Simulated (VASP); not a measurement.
# Co (Fd-3m) in VASP: further runs

Co is run at these levels: PBE; tasks: single point.

All numbers are computed with VASP 6.6.1; they aren't measurements. Logs are shortened: lines on timing, memory, paths and dates and some standing lists are left out, and cuts for length are marked.

## 1. The cell of the first run

The structure is cubic, space group Fd-3m (No. 227). The conventional cell has a = 4.925 Å, b = 4.925 Å, c = 4.925 Å, α = 90.00°, β = 90.00°, γ = 90.00°. Within 2.8 Å of Co (site symmetry -43m) lie 4 Co at 2.13 Å.

## 2. Single point, PBE

Contents of INCAR:

```
SYSTEM = Co
PREC = Accurate
ENCUT = 600
EDIFF = 1E-6
ISMEAR = -1
SIGMA = 0.1
LREAL = .FALSE.
LASPH = .TRUE.
NELM = 120
ALGO = Normal
ISIF = 2
LWAVE = .FALSE.
LCHARG = .TRUE.
GGA = PE
LELF = .TRUE.
LVHAR = .TRUE.
NBANDS = 24
GGA_COMPAT = .FALSE.
```

Contents of KPOINTS:

```
Automatic mesh
0
G
  12 12 12
  0 0 0
```

Contents of POSCAR:

```
Co
1.0
    0.0000000000      2.4626286587      2.4626286587
    2.4626286587      0.0000000000      2.4626286587
    2.4626286587      2.4626286587      0.0000000000
Co
2
Direct
    0.1250000000      0.1250000000      0.1250000000
    0.8750000000      0.8750000000      0.8750000000
```

Potentials or basis: VASP PAW PBE potentials, release 64 (Co_sv).

Launch:

```console
cat potpaw_PBE.64/Co_sv/POTCAR > POTCAR
mpirun -np 1 vasp_std > vasp.out
```

OUTCAR:

```text
SYSTEM = Co
   PREC = Accurate
   ENCUT = 600
   EDIFF = 1E-6
   ISMEAR = -1
   LREAL = .FALSE.
   LASPH = .TRUE.
   NELM = 120
   ISIF = 2
   GGA = PE

 ion  position               nearest neighbor table
   1  0.125  0.125  0.125-   2 2.13   2 2.13   2 2.13   2 2.13
   2  0.875  0.875  0.875-   1 2.13   1 2.13   1 2.13   1 2.13

  LATTYP: Found a face centered cubic cell.
 ALAT       =     4.9252573174

  Lattice vectors:

 A1 = (   0.0000000000,   2.4626286587,   2.4626286587)
 A2 = (   2.4626286587,   0.0000000000,   2.4626286587)
 A3 = (   2.4626286587,   2.4626286587,   0.0000000000)

Analysis of symmetry for initial positions (statically):
=====================================================================
 Subroutine PRICEL returns:
 Original cell was already a primitive cell.

 Routine SETGRP: Setting up the symmetry group for a
 face centered cubic supercell.

 Subroutine GETGRP returns: Found 48 space group operations
 (whereof 12 operations were pure point group operations)
 out of a pool of 48 trial point group operations.

The static configuration has the point symmetry D_3d.
 The point group associated with its full space group is O_h .

Analysis of symmetry for dynamics (positions and initial velocities):
=====================================================================
 Subroutine PRICEL returns:
 Original cell was already a primitive cell.

 Routine SETGRP: Setting up the symmetry group for a
 face centered cubic supercell.

 Subroutine GETGRP returns: Found 48 space group operations
 (whereof 12 operations were pure point group operations)
 out of a pool of 48 trial point group operations.

The dynamic configuration has the point symmetry D_3d.
 The point group associated with its full space group is O_h .

 Subroutine INISYM returns: Found 48 space group operations
 (whereof 12 operations are pure point group operations),
 and found     1 'primitive' translations

----------------------------------------------------------------------------------------

                                     Primitive cell

  volume of cell :      29.8694

  direct lattice vectors                    reciprocal lattice vectors
     0.000000000  2.462628659  2.462628659    -0.203035077  0.203035077  0.203035077
     2.462628659  0.000000000  2.462628659     0.203035077 -0.203035077  0.203035077
[... 74 lines left out ...]
   NGXF,Y,Z  is equivalent  to a cutoff of  26.73, 26.73, 26.73 a.u.
 SYSTEM =  Co
   PREC   = accura    normal or accurate (medium, high low for compatibility)
   ISTART =      0    job   : 0-new  1-cont  2-samecut
   ICHARG =      2    charge: 1-file 2-atom 10-const
   ISPIN  =      1    spin polarized calculation?
   LNONCOLLINEAR =      F non collinear calculations
   LSORBIT =      F    spin-orbit coupling
   LASPH  =      T    aspherical Exc in radial PAW
   ENCUT  =  600.0 eV  44.10 Ry    6.64 a.u.   6.96  6.96  6.96*2*pi/ulx,y,z
   NELM   =    120;   NELMIN=  2; NELMDL= -5     # of ELM steps
   EDIFF  = 0.1E-05   stopping-criterion for ELM
   LREAL  =      F    real-space projection
   EDIFFG = 0.1E-04   stopping-criterion for IOM
   NSW    =      0    number of steps for IOM
   IBRION =     -1    ionic relax: 0-MD 1-quasi-New 2-CG
   NFREE  =      0    steps in history (QN), initial steepest desc. (CG)
   ISIF   =      2    stress and relaxation
   ISYM   =      2    0-nonsym 1-usesym 2-fastsym
   POTIM  = 0.5000    time-step for ionic-motion
   TEBEG  =    0.0;   TEEND  =   0.0 temperature during run
   PSTRESS=    0.0 pullay stress
   NELECT =      34.0000    total number of electrons
   NUPDOWN=      -1.0000    fix difference up-down
   EMIN   =  10.00;   EMAX   =-10.00  energy-range for DOS
   EFERMI =   0.00;   METHOD = LEGACY
   ISMEAR =    -1;   SIGMA  =   0.10  broadening in eV -4-tet -1-fermi 0-gaus
   EFERMI_NEDOS =   21; number of points for ismear=-14 and -15
   IALGO  =     38    algorithm
   IMIX   =      4    mixing-type and parameters
     AMIX     =   0.40;   BMIX     =  1.00
     AMIX_MAG =   1.60;   BMIX_MAG =  1.00
  volume/ion in A,a.u.               =      14.93       100.78
  Fermi-wavevector in a.u.,A,eV,Ry     =   1.709329  3.230163 39.753557  2.921804
  Thomas-Fermi vector in A             =   2.787832
   LORBIT       =      0    0 simple, 1 ext, 2 COOP (PROOUT), +10 PAW based schemes
   GGA     = PE    functional components
   LHFCALC =     F    Hartree Fock is set to
   AEXX    =    0.0000 exact exchange contribution
   IVDW    =     0    specifies the selected vdW correction
   LEPSILON=     F    determine dielectric tensor
   LRPA    =     F    only Hartree local field effects (RPA)
 non-spin polarized calculation
  energy-cutoff  :      600.00
  volume of cell :       29.87
 maximum number of plane-waves:      1018
   NGX = 13   NGY = 13   NGZ = 13

 number of electron      33.9999992 magnetization

 Free energy of the ion-electron system (eV)
  ---------------------------------------------------
  ext. energy  EPLUGINS =         0.00000000
  ---------------------------------------------------
  free energy    TOTEN  =       -11.57181011 eV

  energy without entropy =      -11.43024963  energy(sigma->0) =      -11.50102987

 E-fermi :   7.5573     XC(G=0): -11.6858

 val. band max:        7.5552252125   @ k =   0.3333   0.1667   0.0833
 cond. band min:       7.5817568309   @ k =  -0.1667   0.1667   0.0000
 fundamental gap:      0.0265316184
 Fermi energy:         7.5573208786

 k-point     1 :       0.0000    0.0000    0.0000
  band No.  band energies     occupation
      1     -87.7229      2.00000
      2     -87.4884      2.00000
      3     -51.0959      2.00000
      4     -51.0959      2.00000
      5     -51.0959      2.00000
      6     -50.7006      2.00000
[... 637 lines left out ...]
     23      18.9949      0.00000
     24      22.9977      0.00000

 [... further k-points ...]
[... 5 lines left out ...]
  --------------------------------------------------------------------------------------
  -------------------------------------------------------------------------------------
  Total       -0.4843504     -0.4843504     -0.4843504      0.0000000      0.0000000     -0.0000000
  in kB      -25.9802560    -25.9802560    -25.9802560      0.0000000      0.0000000     -0.0000000
  external PRESSURE =     -25.9802560 kB  Pullay stress =       0.0000000 kB

 VOLUME and BASIS-vectors are now :
 -----------------------------------------------------------------------------
  energy-cutoff  :      600.00
  volume of cell :       29.87
      direct lattice vectors                 reciprocal lattice vectors
     0.000000000  2.462628659  2.462628659    -0.203035077  0.203035077  0.203035077
     2.462628659  0.000000000  2.462628659     0.203035077 -0.203035077  0.203035077
     2.462628659  2.462628659  0.000000000     0.203035077  0.203035077 -0.203035077

 POSITION                                       TOTAL-FORCE (eV/Angst)
 -----------------------------------------------------------------------------------
      0.61566      0.61566      0.61566        -0.000000      0.000000      0.000000
      4.30960      4.30960      4.30960         0.000000     -0.000000     -0.000000
 -----------------------------------------------------------------------------------
    total drift:                                0.000000      0.000000      0.000000

  FREE ENERGIE OF THE ION-ELECTRON SYSTEM (eV)
  ---------------------------------------------------
  free  energy   TOTEN  =       -11.5718101078 eV

  energy  without entropy=      -11.4302496301  energy(sigma->0) =      -11.50102987
```

stdout:

```text
POSCAR found type information on POSCAR Co
 POSCAR found :  1 types and       2 ions
 scaLAPACK will be used
 LDA part: xc-table for (Slater+PW92), standard interpolation
 POSCAR, INCAR and KPOINTS ok, starting setup
 FFT: planning ... GRIDC
 FFT: planning ... GRID_SOFT
 FFT: planning ... GRID
 WAVECAR not read
 entering main loop
```

It took 35 s on 1 thread of Intel Xeon Platinum 8488C (Sapphire Rapids), shared host; peak memory 0.18 GiB.

What came out:

```
Free energy            : -11.5718 eV
Pressure               : -2.6 GPa
Band gap on the k mesh : zero (band 17 reaches 8.04 eV, above the bottom of band 18 at 7.30 eV)
```

Caveat: the run has no spin polarisation. Spin polarisation is off, so any magnetic state and its effect on volume and gap are missing.

## 3. Single point, PBE (volume scaled by 0.92)

Edit INCAR of step 2 so:

```diff
@@ -12,6 +12,4 @@
 LWAVE = .FALSE.
-LCHARG = .TRUE.
+LCHARG = .FALSE.
 GGA = PE
-LELF = .TRUE.
-LVHAR = .TRUE.
 NBANDS = 24
```

Contents of KPOINTS:

```
regular mesh
0
G
  12 12 12
  0 0 0
```

Contents of POSCAR:

```
Co
1.0
    0.0000000000      2.3951251166      2.3951251166
    2.3951251166      0.0000000000      2.3951251166
    2.3951251166      2.3951251166      0.0000000000
Co
2
Direct
    0.1250000000      0.1250000000      0.1250000000
    0.8750000000      0.8750000000      0.8750000000
```

Potentials or basis: VASP PAW PBE potentials, release 64 (Co_sv).

Launch:

```console
cat potpaw_PBE.64/Co_sv/POTCAR > POTCAR
mpirun -np 1 vasp_std > vasp.out
```

OUTCAR:

```text
SYSTEM = Co
   PREC = Accurate
   ENCUT = 600
   EDIFF = 1E-6
   ISMEAR = -1
   LREAL = .FALSE.
   LASPH = .TRUE.
   NELM = 120
   ISIF = 2
   GGA = PE

 ion  position               nearest neighbor table
   1  0.125  0.125  0.125-   2 2.07   2 2.07   2 2.07   2 2.07
   2  0.875  0.875  0.875-   1 2.07   1 2.07   1 2.07   1 2.07

  LATTYP: Found a face centered cubic cell.
 ALAT       =     4.7902502332

  Lattice vectors:

 A1 = (   0.0000000000,   2.3951251166,   2.3951251166)
[... 189 lines left out ...]
      3     -50.2164      2.00000
      4     -50.2164      2.00000
      5     -50.2164      2.00000
      6     -49.7125      2.00000
[... 637 lines left out ...]
     23      20.5887      0.00000
     24      24.8764      0.00000

 [... further k-points ...]
[... 5 lines left out ...]
  --------------------------------------------------------------------------------------
  -------------------------------------------------------------------------------------
  Total        1.7607690      1.7607690      1.7607690     -0.0000000      0.0000000     -0.0000000
  in kB      102.6593138    102.6593138    102.6593138     -0.0000000      0.0000000     -0.0000000
  external PRESSURE =     102.6593138 kB  Pullay stress =       0.0000000 kB

 VOLUME and BASIS-vectors are now :
 -----------------------------------------------------------------------------
  energy-cutoff  :      600.00
  volume of cell :       27.48
      direct lattice vectors                 reciprocal lattice vectors
     0.000000000  2.395125117  2.395125117    -0.208757362  0.208757362  0.208757362
     2.395125117  0.000000000  2.395125117     0.208757362 -0.208757362  0.208757362
     2.395125117  2.395125117  0.000000000     0.208757362  0.208757362 -0.208757362

 POSITION                                       TOTAL-FORCE (eV/Angst)
 -----------------------------------------------------------------------------------
      0.59878      0.59878      0.59878         0.000000      0.000000      0.000000
      4.19147      4.19147      4.19147        -0.000000     -0.000000     -0.000000
 -----------------------------------------------------------------------------------
    total drift:                                0.000000      0.000000     -0.000000

  FREE ENERGIE OF THE ION-ELECTRON SYSTEM (eV)
  ---------------------------------------------------
  free  energy   TOTEN  =       -11.4811329760 eV

  energy  without entropy=      -11.3564552732  energy(sigma->0) =      -11.41879412
```

Run time: 23 s. Hardware: 1 thread of Intel Xeon 6975P-C (Granite Rapids), shared host; peak memory 0.18 GiB.

What came out:

```
Free energy            : -11.4811 eV
Pressure               : 10.3 GPa
Band gap on the k mesh : zero (band 17 reaches 9.21 eV, above the bottom of band 18 at 8.37 eV)
```

Caveat: the run has no spin polarisation.

## 4. Single point, PBE (volume scaled by 0.96)

Contents of INCAR:

```
PREC = Accurate ; ENCUT = 600
EDIFF = 1E-6 ; ISMEAR = -1
SIGMA = 0.1 ; LREAL = False
LASPH = True ; NELM = 120
ALGO = Normal ; ISIF = 2
LWAVE = False ; LCHARG = False
GGA = PE ; NBANDS = 24
GGA_COMPAT = False
```

Contents of KPOINTS:

```
regular mesh
0
Gamma
  12 12 12
```

Contents of POSCAR:

```
Co
1.0
    0.0000000000      2.4293458131      2.4293458131
    2.4293458131      0.0000000000      2.4293458131
    2.4293458131      2.4293458131      0.0000000000
Co
2
Direct
    0.1250000000      0.1250000000      0.1250000000
    0.8750000000      0.8750000000      0.8750000000
```

Launch:

```console
cat potpaw_PBE.64/Co_sv/POTCAR > POTCAR
mpirun -np 1 vasp_std > vasp.out
```

Run time: 25 s. Hardware: 1 thread of Intel Xeon 6975P-C (Granite Rapids), shared host; peak memory 0.18 GiB.

Results (log left out):

```
Free energy            : -11.5508 eV
Pressure               : 3.1 GPa
Band gap on the k mesh : zero (band 17 reaches 8.60 eV, above the bottom of band 18 at 7.81 eV)
```

Levels at points of the mesh, in eV from the Fermi level:
| k point | band 15 | band 16 | band 17 | band 18 | band 19 | band 20 |
| --- | --- | --- | --- | --- | --- | --- |
| (0.00, 0.00, 0.00) | -1.10 | -1.10 | -1.10 | 0.32 | 0.32 | 13.61 |
| (0.50, 0.00, 0.00) | -1.61 | -0.61 | -0.61 | 0.10 | 0.10 | 1.55 |
| (0.50, 0.50, 0.00) | -1.40 | -1.40 | 0.28 | 0.28 | 1.92 | 1.92 |

Caveat: the run has no spin polarisation.

## 5. Overview

```tsv
cell	gap on the mesh (eV)	pressure (GPa)
a = 3.483 Å, angles 60.0°, 2 atoms	none	-2.6
a = 3.387 Å, angles 60.0°, 2 atoms	none	10.3
a = 3.436 Å, angles 60.0°, 2 atoms	none	3.1
```

Alike in all rows: task single point; level PBE; potentials or basis VASP PAW PBE potentials, release 64 (Co_sv); no spin polarisation; k mesh 12 × 12 × 12; cutoff (eV) 600; smearing fermi-dirac 0.1 eV.

Caveats: the run has no spin polarisation.

Absolute energies hang on the potentials; compare differences alone.
